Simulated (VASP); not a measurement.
# ZrGe2Pd3 (P-3m1) in VASP: single point with PBE

Aim: the single point of ZrGe2Pd3 with PBE.

Program: VASP 6.6.1. These are calculated values, not measurements. Logs are shortened: lines on timing, memory, paths and dates and some standing lists are left out, and cuts for length are marked.

## (1) The cell of the first run

The structure is trigonal, space group P-3m1 (No. 164). The conventional cell has a = 4.352 Å, b = 4.352 Å, c = 6.030 Å, α = 90.00°, β = 90.00°, γ = 120.00°. Within 3.9 Å of Zr (site symmetry -3m) lie 6 Ge at 2.94 Å and 8 Pd at 3.01 to 3.08 Å. Within 3.4 Å of Ge (site symmetry 3m) lie 8 Pd at 2.53 to 3.30 Å and 3 Zr at 2.94 Å. Pd (site symmetry 3m) has 5 Ge at 2.53 to 3.30 Å and 6 Pd at 2.80 to 3.52 Å and 3 Zr at 3.08 Å within 3.6 Å. Pd (site symmetry -3m) has 6 Pd at 2.80 Å and 6 Ge at 2.92 Å and 2 Zr at 3.01 Å within 3.7 Å.

## (2) Single point, PBE

Contents of INCAR:

```
PREC = Accurate ; ENCUT = 500
EDIFF = 1E-6 ; ISMEAR = 0
SIGMA = 0.1 ; LREAL = F
LASPH = T ; NELM = 120
ALGO = Normal ; ISIF = 2
LWAVE = F ; LCHARG = T
GGA = PE ; LELF = T
LVHAR = T ; NBANDS = 44
GGA_COMPAT = F
```

Contents of KPOINTS:

```
Automatic mesh
0
Gamma
  12 12 6
```

Contents of POSCAR:

```
ZrGe2Pd3
1.0
    4.3523962585      0.0000000000      0.0000000000
   -2.1761981293      3.7692857272      0.0000000000
    0.0000000000      0.0000000000      6.0297615178
Zr Ge Pd
1 2 3
Direct
    0.0000000000      0.0000000000      0.0000000000
    0.3333333333      0.6666666667      0.7475262085
    0.6666666667      0.3333333333      0.2524737915
    0.3333333333      0.6666666667      0.2953042325
    0.6666666667      0.3333333333      0.7046957675
    0.0000000000      0.0000000000      0.5000000000
```

Potentials or basis: VASP PAW PBE potentials, release 64 (Zr_sv, Ge_d, Pd).

Run with:

```sh
$ cat potpaw_PBE.64/Zr_sv/POTCAR potpaw_PBE.64/Ge_d/POTCAR potpaw_PBE.64/Pd/POTCAR > POTCAR
$ mpirun -np 1 vasp_std > vasp.out
```

OUTCAR:

```text
PREC = Accurate
   ENCUT = 500
   EDIFF = 1E-6
   ISMEAR = 0
   LREAL = F
   LASPH = T
   NELM = 120
   ISIF = 2
   GGA = PE

 ion  position               nearest neighbor table
   1  0.000  0.000  0.000-   2 2.94   3 2.94   3 2.94   2 2.94   3 2.94   2 2.94   6 3.01   6 3.01
                             4 3.08   5 3.08   5 3.08   4 3.08   4 3.08   5 3.08
   2  0.333  0.667  0.748-   5 2.53   5 2.53   5 2.53   4 2.73   6 2.92   6 2.92   6 2.92   1 2.94
                             1 2.94   1 2.94
   3  0.667  0.333  0.252-   4 2.53   4 2.53   4 2.53   5 2.73   6 2.92   6 2.92   6 2.92   1 2.94
                             1 2.94   1 2.94
   4  0.333  0.667  0.295-   3 2.53   3 2.53   3 2.53   2 2.73   6 2.80   6 2.80   6 2.80   1 3.08
                             1 3.08   1 3.08
   5  0.667  0.333  0.705-   2 2.53   2 2.53   2 2.53   3 2.73   6 2.80   6 2.80   6 2.80   1 3.08
                             1 3.08   1 3.08
   6  0.000  0.000  0.500-   4 2.80   5 2.80   5 2.80   4 2.80   5 2.80   4 2.80   2 2.92   3 2.92
                             2 2.92   3 2.92   3 2.92   2 2.92   1 3.01   1 3.01

  LATTYP: Found a hexagonal cell.
 ALAT       =     4.3523962585
 C/A-ratio  =     1.3853889121

  Lattice vectors:

 A1 = (   4.3523962585,   0.0000000000,   0.0000000000)
 A2 = (  -2.1761981293,   3.7692857272,   0.0000000000)
 A3 = (   0.0000000000,   0.0000000000,   6.0297615178)

Analysis of symmetry for initial positions (statically):
=====================================================================
 Subroutine PRICEL returns:
 Original cell was already a primitive cell.

 Routine SETGRP: Setting up the symmetry group for a
 hexagonal supercell.

 Subroutine GETGRP returns: Found 12 space group operations
 (whereof 12 operations were pure point group operations)
 out of a pool of 24 trial point group operations.

The static configuration has the point symmetry D_3d.

Analysis of symmetry for dynamics (positions and initial velocities):
=====================================================================
 Subroutine PRICEL returns:
 Original cell was already a primitive cell.

 Routine SETGRP: Setting up the symmetry group for a
 hexagonal supercell.

 Subroutine GETGRP returns: Found 12 space group operations
 (whereof 12 operations were pure point group operations)
 out of a pool of 24 trial point group operations.

The dynamic configuration has the point symmetry D_3d.

 Subroutine INISYM returns: Found 12 space group operations
 (whereof 12 operations are pure point group operations),
 and found     1 'primitive' translations

----------------------------------------------------------------------------------------

                                     Primitive cell

  volume of cell :      98.9208

  direct lattice vectors                    reciprocal lattice vectors
     4.352396258  0.000000000  0.000000000     0.229758492  0.132651127  0.000000000
    -2.176198129  3.769285727  0.000000000     0.000000000  0.265302254  0.000000000
     0.000000000  0.000000000  6.029761518     0.000000000  0.000000000  0.165844038

  length of vectors
     4.352396258  4.352396259  6.029761518     0.265302254  0.265302254  0.165844038

  position of ions in fractional coordinates (direct lattice)
     0.000000000  0.000000000  0.000000000
     0.333333333  0.666666667  0.747526208
     0.666666667  0.333333333  0.252473792
     0.333333333  0.666666667  0.295304233
     0.666666667  0.333333333  0.704695767
     0.000000000  0.000000000  0.500000000

  ion indices of the primitive-cell ions
   primitive index   ion index
                 1           1
                 2           2
                 3           3
                 4           4
                 5           5
                 6           6

----------------------------------------------------------------------------------------

 KPOINTS: Automatic mesh

Automatic generation of k-mesh.
 Grid dimensions read from file:
 generate k-points for:   12   12    6

 Generating k-lattice:

  Cartesian coordinates                     Fractional coordinates (reciprocal lattice)
     0.019146541  0.011054261  0.000000000     0.083333333  0.000000000  0.000000000
     0.000000000  0.022108521  0.000000000     0.000000000  0.083333333  0.000000000
     0.000000000  0.000000000  0.027640673     0.000000000  0.000000000  0.166666667

  Length of vectors
     0.022108521  0.022108521  0.027640673

  Shift w.r.t. Gamma in fractional coordinates (k-lattice)
     0.000000000  0.000000000  0.000000000

 Subroutine IBZKPT returns following result:
 ===========================================

 Found    100 irreducible k-points:

 Following reciprocal coordinates:
            Coordinates               Weight
  0.000000  0.000000  0.000000      1.000000
  0.083333 -0.000000  0.000000      6.000000
  0.166667  0.000000  0.000000      6.000000
  0.250000 -0.000000  0.000000      6.000000
  0.333333 -0.000000  0.000000      6.000000
  0.416667 -0.000000  0.000000      6.000000
[... 16 lines left out ...]
  0.166667  0.000000  0.166667      6.000000
  0.000000  0.166667  0.166667      6.000000
 [... further k-points ...]
   k-points           NKPTS =    100   k-points in BZ     NKDIM =    100   number of bands    NBANDS=     44
   number of dos      NEDOS =    301   number of ions     NIONS =      6
   total plane-waves  NPLWV =  49152
   dimension x,y,z NGX =    32 NGY =   32 NGZ =   48
   dimension x,y,z NGXF=    64 NGYF=   64 NGZF=   96
   ions per type =               1   2   3
   NGX,Y,Z   is equivalent  to a cutoff of  12.22, 12.22, 13.23 a.u.
   NGXF,Y,Z  is equivalent  to a cutoff of  24.45, 24.45, 26.47 a.u.
 SYSTEM =  unknown system
   PREC   = accura    normal or accurate (medium, high low for compatibility)
   ISTART =      0    job   : 0-new  1-cont  2-samecut
   ICHARG =      2    charge: 1-file 2-atom 10-const
   ISPIN  =      1    spin polarized calculation?
   LNONCOLLINEAR =      F non collinear calculations
   LSORBIT =      F    spin-orbit coupling
   LASPH  =      T    aspherical Exc in radial PAW
   ENCUT  =  500.0 eV  36.75 Ry    6.06 a.u.   7.94  7.94 10.99*2*pi/ulx,y,z
   NELM   =    120;   NELMIN=  2; NELMDL= -5     # of ELM steps
   EDIFF  = 0.1E-05   stopping-criterion for ELM
   LREAL  =      F    real-space projection
   EDIFFG = 0.1E-04   stopping-criterion for IOM
   NSW    =      0    number of steps for IOM
   IBRION =     -1    ionic relax: 0-MD 1-quasi-New 2-CG
   NFREE  =      0    steps in history (QN), initial steepest desc. (CG)
   ISIF   =      2    stress and relaxation
   ISYM   =      2    0-nonsym 1-usesym 2-fastsym
   POTIM  = 0.5000    time-step for ionic-motion
   TEBEG  =    0.0;   TEEND  =   0.0 temperature during run
   PSTRESS=    0.0 pullay stress
   NELECT =      70.0000    total number of electrons
   NUPDOWN=      -1.0000    fix difference up-down
   EMIN   =  10.00;   EMAX   =-10.00  energy-range for DOS
   EFERMI =   0.00;   METHOD = LEGACY
   ISMEAR =     0;   SIGMA  =   0.10  broadening in eV -4-tet -1-fermi 0-gaus
   EFERMI_NEDOS =   21; number of points for ismear=-14 and -15
   IALGO  =     38    algorithm
   IMIX   =      4    mixing-type and parameters
     AMIX     =   0.40;   BMIX     =  1.00
     AMIX_MAG =   1.60;   BMIX_MAG =  1.00
  volume/ion in A,a.u.               =      16.49       111.26
  Fermi-wavevector in a.u.,A,eV,Ry     =   1.458853  2.756833 28.956641  2.128253
  Thomas-Fermi vector in A             =   2.575489
   LORBIT       =      0    0 simple, 1 ext, 2 COOP (PROOUT), +10 PAW based schemes
   GGA     = PE    functional components
   LHFCALC =     F    Hartree Fock is set to
   AEXX    =    0.0000 exact exchange contribution
   IVDW    =     0    specifies the selected vdW correction
   LEPSILON=     F    determine dielectric tensor
   LRPA    =     F    only Hartree local field effects (RPA)
 non-spin polarized calculation
 Gauss-broadening in eV      SIGMA  =   0.10
  energy-cutoff  :      500.00
  volume of cell :       98.92
 maximum number of plane-waves:      2538
   NGX = 15   NGY = 15   NGZ = 21

 number of electron      70.0000016 magnetization

 Free energy of the ion-electron system (eV)
  ---------------------------------------------------
  ext. energy  EPLUGINS =         0.00000000
  ---------------------------------------------------
  free energy    TOTEN  =       -36.74938743 eV

  energy without entropy =      -36.73204494  energy(sigma->0) =      -36.74071618

 E-fermi :   9.6107     XC(G=0): -12.3785

 val. band max:        9.6091079440   @ k =   0.2500   0.1667   0.0000
 cond. band min:       9.6213266943   @ k =  -0.0833   0.2500   0.3333
 fundamental gap:      0.0122187503
 Fermi energy:         9.6107390127

 k-point     1 :       0.0000    0.0000    0.0000
  band No.  band energies     occupation
      1     -39.9082      2.00000
      2     -17.9288      2.00000
      3     -17.9266      2.00000
      4     -17.9266      2.00000
      5     -15.0000      2.00000
      6     -14.9973      2.00000
[... 36 lines left out ...]
     43      14.3513      0.00000
     44      14.3513      0.00000

 k-point     2 :       0.0833   -0.0000    0.0000
  band No.  band energies     occupation
      1     -39.9081      2.00000
      2     -17.9289      2.00000
      3     -17.9285      2.00000
      4     -17.9272      2.00000
      5     -14.9998      2.00000
      6     -14.9974      2.00000
[... 36 lines left out ...]
     43      13.5542      0.00000
     44      13.8242      0.00000

 k-point     3 :       0.1667    0.0000    0.0000
  band No.  band energies     occupation
      1     -39.9079      2.00000
      2     -17.9352      2.00000
      3     -17.9288      2.00000
      4     -17.9276      2.00000
      5     -14.9994      2.00000
      6     -14.9977      2.00000
[... 976 lines left out ...]
     43      13.1065      0.00000
     44      14.7594      0.00000

 k-point    24 :       0.0000    0.1667    0.1667
  band No.  band energies     occupation
      1     -39.9078      2.00000
      2     -17.9352      2.00000
      3     -17.9288      2.00000
      4     -17.9288      2.00000
      5     -14.9992      2.00000
      6     -14.9977      2.00000
[... 36 lines left out ...]
     43      13.9570      0.00000
     44      14.6953      0.00000

 [... further k-points ...]
[... 5 lines left out ...]
  --------------------------------------------------------------------------------------
  -------------------------------------------------------------------------------------
  Total        0.0697344      0.0697344      0.0307886     -0.0000000      0.0000000      0.0000000
  in kB        1.1294580      1.1294580      0.4986692     -0.0000000      0.0000000      0.0000000
  external PRESSURE =       0.9191951 kB  Pullay stress =       0.0000000 kB

 VOLUME and BASIS-vectors are now :
 -----------------------------------------------------------------------------
  energy-cutoff  :      500.00
  volume of cell :       98.92
      direct lattice vectors                 reciprocal lattice vectors
     4.352396258  0.000000000  0.000000000     0.229758492  0.132651127  0.000000000
    -2.176198129  3.769285727  0.000000000     0.000000000  0.265302254  0.000000000
     0.000000000  0.000000000  6.029761518     0.000000000  0.000000000  0.165844038

 POSITION                                       TOTAL-FORCE (eV/Angst)
 -----------------------------------------------------------------------------------
      0.00000      0.00000      0.00000         0.000000      0.000000     -0.000000
     -0.00000      2.51286      4.50740         0.000000      0.000000      0.003116
      2.17620      1.25643      1.52236        -0.000000      0.000000     -0.003116
     -0.00000      2.51286      1.78061        -0.000000      0.000000      0.002689
      2.17620      1.25643      4.24915         0.000000     -0.000000     -0.002689
      0.00000      0.00000      3.01488         0.000000      0.000000     -0.000000
 -----------------------------------------------------------------------------------
    total drift:                               -0.000000      0.000000     -0.000000

  FREE ENERGIE OF THE ION-ELECTRON SYSTEM (eV)
  ---------------------------------------------------
  free  energy   TOTEN  =       -36.7493874256 eV

  energy  without entropy=      -36.7320449362  energy(sigma->0) =      -36.74071618
```

It took 7.2 min on 1 thread of Oxide Virtual Turin-like, shared host; peak memory 0.44 GiB.

What came out:

| Item | Value |
| --- | --- |
| Free energy | -36.7494 eV |
| Pressure | 0.1 GPa |
| Largest force | 0.003 eV/Å |
| Band gap on the k mesh | zero (bands 35 and 36 overlap by 1.99 eV) |

Forces on the atoms (eV/Å):
```
Zr   0.000  0.000  0.000
Ge   0.000  0.000  0.003
Ge   0.000  0.000 -0.003
Pd   0.000  0.000  0.003
Pd   0.000  0.000 -0.003
Pd   0.000  0.000  0.000
```
